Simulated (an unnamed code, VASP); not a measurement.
**LiH in VASP and in the unnamed code**

```
CELL_PARAMETERS angstrom
4.51446 0.00000 0.00000
-1.35937 2.78975 0.00000
-0.88569 -2.51501 3.07213
ATOMIC_POSITIONS crystal
Li 0.11261 0.80124 0.27359
Li 0.53178 0.33281 0.91473
H 0.12284 0.52159 0.63863
H 0.77950 0.55671 0.81766
```

Alike in both runs: task relaxation of cell and atoms; functional PBE; k mesh 6 × 8 × 6; occupations gaussian, width 0.1 eV; no spin polarisation.

|  | VASP | unnamed code |
| --- | --- | --- |
| version | VASP 6.6.1 | unnamed code |
| potentials or method | VASP PAW PBE potentials, release 64 (Li_sv, H), cutoff 600 eV | scalar-relativistic, plane waves, PAW |
| valence electrons in the cell | 8 | 8 |

```csv
,VASP,unnamed code,unnamed code less VASP
"gap on the k mesh at the Fermi level, each at its own relaxed structure (eV)",2.71,2.97,+0.254
relaxed volume (Å³/atom),7.76,8.01,+0.256
relaxed cell length with the largest relative difference (Å),5.468,5.653,+0.1857
```

One of these differences is far larger than is usual between the two programs; its cause wasn't traced.

Noted on VASP's run: the cutoff is short for stress, so the pressure is rough; the volume moved by over 15 %.

Cost of the runs:

- unnamed code: 96 s of wall time on 1 thread of an Arm Neoverse V1, started by `dft run input.yaml --threads 1 --pin off --max-ram 2560MiB --backend cpu --events-out ev --progress --plain --runs-dir out`.

Each time is that of a single run on a host shared with other jobs, which can slow it. The unnamed code's time covers its whole relaxation, of 16 steps. The unnamed code was a development build.
